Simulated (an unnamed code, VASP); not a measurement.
## One calculation of AlH2, two programs

```
Al H
1.0
     1.92185   -2.59654    0.00000
     1.92185    2.59654    0.00000
     0.00000    0.00000    2.68224
Al H
1 2
Cartesian
  1.9219 0.0000 1.3411
  1.9219 -1.8436 1.3411
  1.9219 1.8436 1.3411
```

Alike in both runs: task relaxation of cell and atoms; functional PBE; k mesh 16 × 16 × 18; occupations gaussian, width 0.1 eV; no spin polarisation.

|  | VASP | unnamed code |
| --- | --- | --- |
| version | VASP 6.6.1 | unnamed code |
| potentials or method | VASP PAW PBE potentials, release 64 (Al, H) | scalar-relativistic, plane waves, PAW |
| plane-wave cutoff (eV) | 600 | 420 |
| valence electrons in the cell | 5 | 5 |

The unnamed code gave:

```
gap on the k mesh at the Fermi level, each at its own relaxed structure (eV)  : none
relaxed volume (Å³/atom)                                                      : 8.91
relaxed length of the cell vector where the two differ most in proportion (Å) : 3.207
```

**Question.** Which values does VASP return?

**Answer.** gap on the k mesh at the Fermi level, each at its own relaxed structure (eV): none; relaxed volume (Å³/atom): 8.91; relaxed length of the cell vector where the two differ most in proportion (Å): 3.205.

A gap of «none» marks a metal or a gap that the smearing closes.

How long it took:

|  | VASP | unnamed code |
| --- | --- | --- |
| wall time | not given | 195 s |
| run on | 1 core | 1 thread |
| processor | AMD EPYC 7R43 (Zen 3) | Intel Xeon at 2.5 GHz (Skylake/Cascade Lake) |
| launch command | `mpirun -np 1 vasp_std > vasp.out` | `dft run input.yaml --threads 1 --pin off --max-ram 2560MiB --backend cpu --events-out ev --progress --plain --runs-dir out` |

Each time is that of a single run on a shared host, so it is rough. The unnamed code's time covers its whole relaxation, of 9 steps. The unnamed code was a development build.
